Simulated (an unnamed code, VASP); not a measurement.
**Two plane-wave programs on Zn3Se2S**

```
Zn Se S
1.0
     0.02237   -3.97790    0.05519
     8.04311   -0.04473   -0.06805
    -2.09411    1.88311    8.52958
Zn Se S
6 4 2
Direct
  0.81625 0.40849 0.65379
  0.84427 0.91697 0.64830
  0.47910 0.24542 0.99709
  0.50223 0.75794 0.99950
  0.16837 0.08070 0.33799
  0.18062 0.59310 0.35530
  0.61395 0.05023 0.17287
  0.60291 0.54371 0.18312
  0.92408 0.19971 0.82570
  0.91065 0.69774 0.82921
  0.23377 0.37151 0.49970
  0.22380 0.88449 0.49740
```

Alike in both runs: task relaxation of cell and atoms; functional PBE; k mesh 4 × 2 × 4; occupations gaussian, width 0.1 eV; no spin polarisation.

```csv
,VASP,unnamed code
version,VASP 6.6.1,unnamed code
potentials or method,"VASP PAW PBE potentials, release 64 (Zn, Se, S)","scalar-relativistic, plane waves, PAW"
plane-wave cutoff (eV),600,420
valence electrons in the cell,108,148
```

|  | VASP | unnamed code | unnamed code less VASP |
| --- | --- | --- | --- |
| gap on the k mesh at the Fermi level, each at its own relaxed structure (eV) | 1.35 | 1.36 | +0.010 |
| relaxed volume (Å³/atom) | 22.47 | 22.41 | -0.058 |
| relaxed length of the cell vector where the two differ most in proportion (Å) | 8.009 | 8.001 | -0.0080 |

VASP's potentials hold 108 valence electrons a cell and the unnamed code's 148, so a difference there can come from the potentials and not from the codes.

Cost of the runs:

|  | VASP | unnamed code |
| --- | --- | --- |
| wall time | not given | 47 s |
| run on | 4 cores (one MPI rank each) | 4 threads |
| processor | Intel Xeon Platinum 8488C (Sapphire Rapids) | Intel Xeon Platinum 8375C (Ice Lake) |
| launch command | `mpirun -np 4 vasp_std > vasp.out` | `dft run input.yaml --threads 4 --pin off --max-ram 8192MiB --backend cpu --events-out ev --progress --plain --runs-dir out` |

Each time is that of a single run on a shared host, so it is rough. The unnamed code's time covers its whole relaxation, of 5 steps. The unnamed code was a development build.
